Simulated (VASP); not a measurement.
Input of a VASP 6.6.1 run:

Contents of INCAR:

```
SYSTEM = CsPbCl3
  PREC = Accurate
  ENCUT = 520
  EDIFF = 1E-6
  ISMEAR = 0
  SIGMA = 0.05
  LREAL = .FALSE.
  LASPH = .TRUE.
  NELM = 80
  ALGO = Normal
  ISIF = 2
  LWAVE = .FALSE.
  LCHARG = .TRUE.
  GGA = PS
  LELF = .TRUE.
  LVHAR = .TRUE.
  NBANDS = 30
```

KPOINTS

```
Automatic mesh
0
G
  6 6 6
  0 0 0
```

The input POSCAR:

```
CsPbCl3
1.0
    3.9732055433      2.3344787292      3.2724692790
   -3.9732055433      2.3344787292      3.2724692790
    0.0000000000     -4.5473151407      3.1864468557
Cs Pb Cl
1 1 3
Direct
    0.5000000000      0.5000000000      0.5000000000
    0.0000000000      0.0000000000      0.0000000000
    0.5000000000      0.0001652038      0.9998347962
    0.0001652038      0.9998347962      0.5000000000
    0.9998347962      0.5000000000      0.0001652038
```

Potentials or basis: VASP PAW PBE potentials, release 64 (Cs_sv, Pb_d, Cl).

Launch:

```console
$ cat potpaw_PBE.64/Cs_sv/POTCAR potpaw_PBE.64/Pb_d/POTCAR potpaw_PBE.64/Cl/POTCAR > POTCAR
$ mpirun -np 1 vasp_std > vasp.out
```

Q: Estimate the band gap on the k mesh.

A: 1.77 eV.

Q: Estimate the pressure.

A: 0.0 GPa.

Stress tensor (GPa, compression positive):
```
-0.27  0.00  0.00
 0.00  0.24 -0.48
 0.00 -0.48 -0.02
```

Caveat: the cell differs from its parent crystal (strain +0.0250 x Voigt [0, 0, 0, 1, 0, 0]); the PAW data sets were made with another functional, which shifts forces and pressure a little; spin-orbit coupling is left out, which moves the levels of the heavy elements. A k mesh can miss the band edges.

Run time: the PBEsol single point behind this (5 atoms in its input) needed 3.2 min of wall time on one MPI rank of Intel Xeon Platinum 8488C (Sapphire Rapids). The host was shared, so the time is rough.
